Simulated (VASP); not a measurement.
# Si5Ni (an interface model) in VASP: single point with RPBE

Aim: the single point of Si5Ni (an interface model) with RPBE.

Everything below comes from runs of VASP 6.6.1. Logs are shortened: lines on timing, memory, paths and dates and some standing lists are left out, and cuts for length are marked.

**1. The cell of the first run**

The cell holds layers of an interface, 12 atoms: a = 3.868 Å, b = 3.868 Å, c = 16.390 Å, α = 90.00°, β = 90.00°, γ = 120.00°.

**2. Single point, RPBE**

Contents of INCAR:

```
SYSTEM = Si5Ni
PREC = Accurate
ENCUT = 520
EDIFF = 1E-6
ISMEAR = 0
SIGMA = 0.1
LREAL = .FALSE.
LASPH = .TRUE.
NELM = 120
ALGO = Normal
ISIF = 2
LWAVE = .FALSE.
LCHARG = .FALSE.
GGA = RP
NBANDS = 42
GGA_COMPAT = .FALSE.
```

Contents of KPOINTS:

```
regular mesh
0
G
  9 9 2
  0 0 0
```

Contents of POSCAR:

```
Si5Ni
1.0
    3.8679403904      0.0000000000      0.0000000000
   -1.9339701952      3.3497346384      0.0000000000
    0.0000000000      0.0000000000     16.3903443504
Si Ni
10 2
Direct
    0.3329684199      0.6670315801      0.0295255690
   -0.0003623428      1.0003623428      0.0780676845
   -0.0003395927      1.0003395927      0.2234169461
   -0.3336696442      1.3336696442      0.2722985923
   -0.3336591306      1.3336591306      0.4176477492
   -0.6669896909      1.6669896909      0.4661894239
   -0.6669255939      1.6669255939      0.6106198124
   -0.3335963166      1.3335963166      0.6912416319
   -1.0004171931      2.0004171931      0.8044730525
   -0.6670877692      1.6670877692      0.8850949444
   -1.0002546731      1.0002546731      0.6610096641
   -1.3337592791      1.3337592791      0.8347035457
```

Potentials or basis: VASP PAW PBE potentials, release 64 (Si, Ni).

Started as:

```bash
cat potpaw_PBE.64/Si/POTCAR potpaw_PBE.64/Ni/POTCAR > POTCAR
mpirun -np 1 vasp_std > vasp.out
```

OUTCAR:

```text
SYSTEM = Si5Ni
   PREC = Accurate
   ENCUT = 520
   EDIFF = 1E-6
   ISMEAR = 0
   LREAL = .FALSE.
   LASPH = .TRUE.
   NELM = 120
   ISIF = 2
   GGA = RP

 ion  position               nearest neighbor table
   1  0.333  0.667  0.030-  10 2.37   2 2.37   2 2.37   2 2.37
   2  1.000  0.000  0.078-   1 2.37   1 2.37   1 2.37   3 2.38
   3  1.000  0.000  0.223-   4 2.37   4 2.37   4 2.37   2 2.38
   4  0.666  0.334  0.272-   3 2.37   3 2.37   3 2.37   5 2.38
   5  0.666  0.334  0.418-   6 2.37   6 2.37   6 2.37   4 2.38
   6  0.333  0.667  0.466-   7 2.37   5 2.37   5 2.37   5 2.37
   7  0.333  0.667  0.611-   6 2.37  11 2.38  11 2.38  11 2.38   8 2.59   8 2.59   8 2.59
   8  0.666  0.334  0.691-  11 2.29  11 2.29  11 2.29  12 2.35   7 2.59   7 2.59   7 2.59   9 2.90
                             9 2.90   9 2.90
   9  1.000  0.000  0.804-  12 2.29  12 2.29  12 2.29  11 2.35  10 2.59  10 2.59  10 2.59   8 2.90
                             8 2.90   8 2.90
  10  0.333  0.667  0.885-   1 2.37  12 2.38  12 2.38  12 2.38   9 2.59   9 2.59   9 2.59
  11  1.000  0.000  0.661-   8 2.29   8 2.29   8 2.29   9 2.35   7 2.38   7 2.38   7 2.38
  12  0.666  0.334  0.835-   9 2.29   9 2.29   9 2.29   8 2.35  10 2.38  10 2.38  10 2.38

  LATTYP: Found a hexagonal cell.
 ALAT       =     3.8679403904
 C/A-ratio  =     4.2374862837

  Lattice vectors:

 A1 = (   3.8679403904,   0.0000000000,   0.0000000000)
 A2 = (  -1.9339701952,   3.3497346384,   0.0000000000)
 A3 = (   0.0000000000,   0.0000000000,  16.3903443504)

Analysis of symmetry for initial positions (statically):
=====================================================================
 Subroutine PRICEL returns:
 Original cell was already a primitive cell.

 Routine SETGRP: Setting up the symmetry group for a
 hexagonal supercell.

 Subroutine GETGRP returns: Found  4 space group operations
 (whereof  2 operations were pure point group operations)
 out of a pool of 24 trial point group operations.

The static configuration has the point symmetry C_1h.
 The point group associated with its full space group is C_2h.

Analysis of symmetry for dynamics (positions and initial velocities):
=====================================================================
 Subroutine PRICEL returns:
 Original cell was already a primitive cell.

 Routine SETGRP: Setting up the symmetry group for a
 hexagonal supercell.

 Subroutine GETGRP returns: Found  4 space group operations
 (whereof  2 operations were pure point group operations)
 out of a pool of 24 trial point group operations.

The dynamic configuration has the point symmetry C_1h.
 The point group associated with its full space group is C_2h.

 Subroutine INISYM returns: Found  4 space group operations
 (whereof  2 operations are pure point group operations),
 and found     1 'primitive' translations

----------------------------------------------------------------------------------------

                                     Primitive cell

  volume of cell :     212.3627

  direct lattice vectors                    reciprocal lattice vectors
     3.867940390  0.000000000  0.000000000     0.258535525  0.149265555  0.000000000
    -1.933970195  3.349734638  0.000000000     0.000000000  0.298531110  0.000000000
     0.000000000  0.000000000 16.390344350     0.000000000  0.000000000  0.061011531

  length of vectors
     3.867940390  3.867940390 16.390344350     0.298531110  0.298531110  0.061011531

  position of ions in fractional coordinates (direct lattice)
     0.332968420  0.667031580  0.029525569
     0.999637657  0.000362343  0.078067684
     0.999660407  0.000339593  0.223416946
     0.666330356  0.333669644  0.272298592
     0.666340869  0.333659131  0.417647749
     0.333010309  0.666989691  0.466189424
     0.333074406  0.666925594  0.610619812
     0.666403683  0.333596317  0.691241632
     0.999582807  0.000417193  0.804473053
     0.332912231  0.667087769  0.885094944
     0.999745327  0.000254673  0.661009664
     0.666240721  0.333759279  0.834703546

  ion indices of the primitive-cell ions
   primitive index   ion index
                 1           1
                 2           2
                 3           3
                 4           4
                 5           5
                 6           6
                 7           7
                 8           8
                 9           9
                10          10
                11          11
                12          12

----------------------------------------------------------------------------------------

 KPOINTS: regular mesh

Automatic generation of k-mesh.
 Grid dimensions read from file:
 generate k-points for:    9    9    2

 Generating k-lattice:

  Cartesian coordinates                     Fractional coordinates (reciprocal lattice)
     0.028726169  0.016585062  0.000000000     0.111111111 -0.000000000  0.000000000
     0.000000000  0.033170123  0.000000000     0.000000000  0.111111111  0.000000000
     0.000000000  0.000000000  0.030505765     0.000000000  0.000000000  0.500000000

  Length of vectors
     0.033170123  0.033170123  0.030505765

  Shift w.r.t. Gamma in fractional coordinates (k-lattice)
     0.000000000  0.000000000  0.000000000

 Subroutine IBZKPT returns following result:
 ===========================================

 Found     50 irreducible k-points:

 Following reciprocal coordinates:
            Coordinates               Weight
  0.000000  0.000000  0.000000      1.000000
  0.111111 -0.000000  0.000000      4.000000
 -0.111111  0.111111  0.000000      2.000000
  0.222222 -0.000000  0.000000      4.000000
 -0.222222  0.222222  0.000000      2.000000
  0.333333 -0.000000  0.000000      4.000000
[... 16 lines left out ...]
 -0.222222 -0.444444  0.000000      4.000000
  0.444444  0.333333  0.000000      4.000000
 [... further k-points ...]
   k-points           NKPTS =     50   k-points in BZ     NKDIM =     50   number of bands    NBANDS=     42
   number of dos      NEDOS =    301   number of ions     NIONS =     12
   total plane-waves  NPLWV = 113400
   dimension x,y,z NGX =    30 NGY =   30 NGZ =  126
   dimension x,y,z NGXF=    60 NGYF=   60 NGZF=  252
   ions per type =              10   2
   NGX,Y,Z   is equivalent  to a cutoff of  12.89, 12.89, 12.78 a.u.
   NGXF,Y,Z  is equivalent  to a cutoff of  25.79, 25.79, 25.56 a.u.
 SYSTEM =  Si5Ni
   PREC   = accura    normal or accurate (medium, high low for compatibility)
   ISTART =      0    job   : 0-new  1-cont  2-samecut
   ICHARG =      2    charge: 1-file 2-atom 10-const
   ISPIN  =      1    spin polarized calculation?
   LNONCOLLINEAR =      F non collinear calculations
   LSORBIT =      F    spin-orbit coupling
   LASPH  =      T    aspherical Exc in radial PAW
   ENCUT  =  520.0 eV  38.22 Ry    6.18 a.u.   7.19  7.19 30.48*2*pi/ulx,y,z
   NELM   =    120;   NELMIN=  2; NELMDL= -5     # of ELM steps
   EDIFF  = 0.1E-05   stopping-criterion for ELM
   LREAL  =      F    real-space projection
[... 7 lines left out ...]
   TEBEG  =    0.0;   TEEND  =   0.0 temperature during run
   PSTRESS=    0.0 pullay stress
   NELECT =      60.0000    total number of electrons
   NUPDOWN=      -1.0000    fix difference up-down
   EMIN   =  10.00;   EMAX   =-10.00  energy-range for DOS
   EFERMI =   0.00;   METHOD = LEGACY
   ISMEAR =     0;   SIGMA  =   0.10  broadening in eV -4-tet -1-fermi 0-gaus
   EFERMI_NEDOS =   21; number of points for ismear=-14 and -15
   IALGO  =     38    algorithm
   IMIX   =      4    mixing-type and parameters
     AMIX     =   0.40;   BMIX     =  1.00
     AMIX_MAG =   1.60;   BMIX_MAG =  1.00
  volume/ion in A,a.u.               =      17.70       119.42
  Fermi-wavevector in a.u.,A,eV,Ry     =   1.074235  2.030009 15.700853  1.153980
  Thomas-Fermi vector in A             =   2.210057
   LORBIT       =      0    0 simple, 1 ext, 2 COOP (PROOUT), +10 PAW based schemes
   GGA     = RP    functional components
   LHFCALC =     F    Hartree Fock is set to
   AEXX    =    0.0000 exact exchange contribution
   IVDW    =     0    specifies the selected vdW correction
   LEPSILON=     F    determine dielectric tensor
   LRPA    =     F    only Hartree local field effects (RPA)
 non-spin polarized calculation
 Gauss-broadening in eV      SIGMA  =   0.10
  energy-cutoff  :      520.00
  volume of cell :      212.36
 maximum number of plane-waves:      5757
 NGX is ok and might be reduce to    30

 number of electron      59.9999995 magnetization

 Free energy of the ion-electron system (eV)
  ---------------------------------------------------
  ext. energy  EPLUGINS =         0.00000000
  ---------------------------------------------------
  free energy    TOTEN  =       -63.00360054 eV

  energy without entropy =      -62.99541897  energy(sigma->0) =      -62.99950976

 E-fermi :   6.9509     XC(G=0):  -9.9001

 val. band max:        6.9377887705   @ k =   0.4444  -0.0000   0.0000
 cond. band min:       7.0031158239   @ k =   0.4444   0.4444   0.0000
 fundamental gap:      0.0653270534
 Fermi energy:         6.9508694934

 k-point     1 :       0.0000    0.0000    0.0000
  band No.  band energies     occupation
      1      -5.7564      2.00000
      2      -4.8214      2.00000
      3      -4.7036      2.00000
      4      -3.7720      2.00000
      5      -3.4070      2.00000
      6      -0.4878      2.00000
[... 34 lines left out ...]
     41       9.6667      0.00000
     42       9.6668      0.00000

 k-point     2 :       0.1111   -0.0000    0.0000
  band No.  band energies     occupation
      1      -5.5995      2.00000
      2      -4.6806      2.00000
      3      -4.5593      2.00000
      4      -3.6251      2.00000
      5      -3.2697      2.00000
      6      -0.4237      2.00000
[... 979 lines left out ...]
     41      11.5888      0.00000
     42      11.7349      0.00000

 k-point    24 :       0.4444    0.3333    0.0000
  band No.  band energies     occupation
      1      -2.9882      2.00000
      2      -2.4798      2.00000
      3      -2.3981      2.00000
      4      -1.8818      2.00000
      5      -1.7025      2.00000
      6      -1.2606      2.00000
[... 34 lines left out ...]
     41      11.5878      0.00000
     42      11.7328      0.00000

 [... further k-points ...]
[... 5 lines left out ...]
  --------------------------------------------------------------------------------------
  -------------------------------------------------------------------------------------
  Total        1.6717445      1.6723238     -0.2914466      0.0005017      0.0010575     -0.0018317
  in kB       12.6125306     12.6169014     -2.1988286      0.0037852      0.0079785     -0.0138195
  external PRESSURE =       7.6768678 kB  Pullay stress =       0.0000000 kB

 VOLUME and BASIS-vectors are now :
 -----------------------------------------------------------------------------
  energy-cutoff  :      520.00
  volume of cell :      212.36
      direct lattice vectors                 reciprocal lattice vectors
     3.867940390  0.000000000  0.000000000     0.258535525  0.149265555  0.000000000
    -1.933970195  3.349734638  0.000000000     0.000000000  0.298531110  0.000000000
     0.000000000  0.000000000 16.390344350     0.000000000  0.000000000  0.061011531

 POSITION                                       TOTAL-FORCE (eV/Angst)
 -----------------------------------------------------------------------------------
     -0.00212      2.23438      0.48393        -0.000046      0.000026     -0.002091
      3.86584      0.00121      1.27956        -0.000012      0.000007      0.001820
      3.86597      0.00114      3.66188         0.000025     -0.000014      0.001118
      1.93202      1.11770      4.46307        -0.000025      0.000014     -0.001118
      1.93208      1.11767      6.84539         0.000012     -0.000007     -0.001820
     -0.00187      2.23424      7.64101         0.000046     -0.000026      0.002091
     -0.00150      2.23402     10.00827        -0.000303      0.000175      0.014624
      1.93244      1.11746     11.32969         0.000311     -0.000179     -0.027859
      3.86552      0.00140     13.18559        -0.000311      0.000179      0.027859
     -0.00244      2.23457     14.50701         0.000303     -0.000175     -0.014624
      3.86646      0.00085     10.83418        -0.000401      0.000232      0.000151
      1.93150      1.11801     13.68108         0.000401     -0.000232     -0.000151
 -----------------------------------------------------------------------------------
    total drift:                                0.002919     -0.001685     -0.004778

  FREE ENERGIE OF THE ION-ELECTRON SYSTEM (eV)
  ---------------------------------------------------
  free  energy   TOTEN  =       -63.0036005374 eV

  energy  without entropy=      -62.9954189745  energy(sigma->0) =      -62.99950976
```

Run time: 8.4 min. Hardware: 1 thread of Oxide Virtual Turin-like, shared host; peak memory 0.49 GiB.

What came out:

| Quantity | Value |
| --- | --- |
| Free energy | -63.0036 eV |
| Pressure | 0.8 GPa |
| Largest force | 0.028 eV/Å |
| Band gap on the k mesh | zero (bands 30 and 31 overlap by 2.10 eV) |

Forces on the atoms (eV/Å):
```
Si   0.000  0.000 -0.002
Si   0.000  0.000  0.002
Si   0.000  0.000  0.001
Si   0.000  0.000 -0.001
Si   0.000  0.000 -0.002
Si   0.000  0.000  0.002
Si   0.000  0.000  0.015
Si   0.000  0.000 -0.028
Si   0.000  0.000  0.028
Si   0.000  0.000 -0.015
Ni   0.000  0.000  0.000
Ni   0.000  0.000  0.000
```

Levels at points of the mesh, in eV from the Fermi level:
| k point | band 28 | band 29 | band 30 | band 31 | band 32 | band 33 |
| --- | --- | --- | --- | --- | --- | --- |
| (0.00, 0.00, 0.00) | 0.25 | 1.01 | 1.35 | 1.35 | 1.45 | 1.54 |
| (0.00, 0.00, 0.50) | 0.22 | 1.29 | 1.35 | 1.41 | 1.41 | 1.80 |

Caveat: the PAW data sets were made with another functional, which shifts forces and pressure a little. Spin polarisation is off, so any magnetic state and its effect on volume and gap are missing.

The gap in the log of VASP goes by the Fermi energy; the results here count the filled bands.